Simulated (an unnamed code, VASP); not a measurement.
# One calculation of SiNi, two programs

```
Ni Si
1.0
     4.50369    0.00000    0.00000
     0.00000    4.50369    0.00000
     0.00000    0.00000    4.50369
Ni Si
4 4
Direct
  0.14950 0.14950 0.14950
  0.64950 0.35050 0.85050
  0.85050 0.64950 0.35050
  0.35050 0.85050 0.64950
  0.84683 0.84683 0.84683
  0.34683 0.65317 0.15317
  0.15317 0.34683 0.65317
  0.65317 0.15317 0.34683
```

Alike in both runs: task single point; functional PBEsol; k mesh 6 × 6 × 6; occupations fermi-dirac, width 0.05 eV; collinear spin.

```csv
,VASP,unnamed code
version,VASP 6.6.1,unnamed code
potentials or method,"VASP PAW PBE potentials, release 64 (Ni, Si)",unnamed-code PAW
plane-wave cutoff (eV),520,420
valence electrons in the cell,56,88
```

The unnamed code gave:

```
gap on the k mesh at the Fermi level (eV) : none
pressure (GPa)                            : -4.6
rms of the force components (eV/Å)        : 0.022
net moment per atom (μB)                  : 0.00
```

Question: Estimate VASP's values.

Answer: gap on the k mesh at the Fermi level (eV): none; pressure (GPa): -4.4; rms of the force components (eV/Å): 0.022; net moment per atom (μB): 0.00.

VASP's potentials were made for PBE, not for PBEsol. Atom by atom the forces differ by 0.001 eV/Å (rms over components). A gap of «none» marks a metal or a gap that the smearing closes. VASP's potentials hold 56 valence electrons a cell and the unnamed code's 88, so a difference there can come from the potentials and not from the codes.

Cost of the runs:

|  | VASP | unnamed code |
| --- | --- | --- |
| wall time | not given | 5.1 s |
| run on | 1 core | 4 threads |
| processor | Intel Xeon Platinum 8259CL (Skylake/Cascade Lake) | Intel Xeon 6975P-C (Granite Rapids) |
| launch command | `mpirun -np 1 vasp_std > vasp.out` | `dft run input.yaml --threads 4 --pin off --max-ram 11264MiB --backend cpu --events-out ev --progress --plain --runs-dir out` |

Each run was timed once on a host shared with other jobs, which can slow it. A run may also have computed things that aren't shown. The unnamed code was a development build.
